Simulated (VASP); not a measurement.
A run of VASP 6.6.1 is set up as follows.

The input INCAR:

```
SYSTEM = BaZrO3
ALGO = Normal
EDIFF = 1E-6
ENCUT = 520
GGA = PE
ISIF = 2
ISMEAR = -1
LASPH = .True.
LCHARG = .False.
LREAL = .False.
LWAVE = .False.
NBANDS = 28
NELM = 60
PREC = Accurate
SIGMA = 0.02
```

Contents of KPOINTS:

```
k-points
0
Gamma
  6 6 6
  0 0 0
```

POSCAR

```
BaZrO3
1.0
    4.2053517891      0.0000000000      0.0000000000
    0.0000000000      4.2053517891      0.0000000000
    0.0000000000      0.0000000000      4.2053517891
Ba Zr O
1 1 3
Direct
    0.0000000000      0.0000000000      0.0000000000
    0.5000000000      0.5000000000      0.5000000000
    0.0000000000      0.5000000000      0.5000000000
    0.5000000000      0.0000000000      0.5000000000
    0.5000000000      0.5000000000      0.0000000000
```

Potentials or basis: VASP PAW PBE potentials, release 64 (Ba_sv, Zr_sv, O).

Launch:

```bash
$ cat potpaw_PBE.64/Ba_sv/POTCAR potpaw_PBE.64/Zr_sv/POTCAR potpaw_PBE.64/O/POTCAR > POTCAR
$ mpirun -np 1 vasp_std > vasp.out
```

What does it give for the pressure?

3.4 GPa.

What does it give for the band gap on the k mesh?

3.17 eV (least direct gap 3.40 eV).

Caveat: the cell stands under pressure; spin-orbit coupling is left out, which moves the levels of the heavy elements. A k mesh can miss the band edges.

The PBE single point behind this (5 atoms in its input) took 18 s of wall time on one MPI rank of Intel Xeon Platinum 8488C (Sapphire Rapids). The host was shared, so the time is rough.
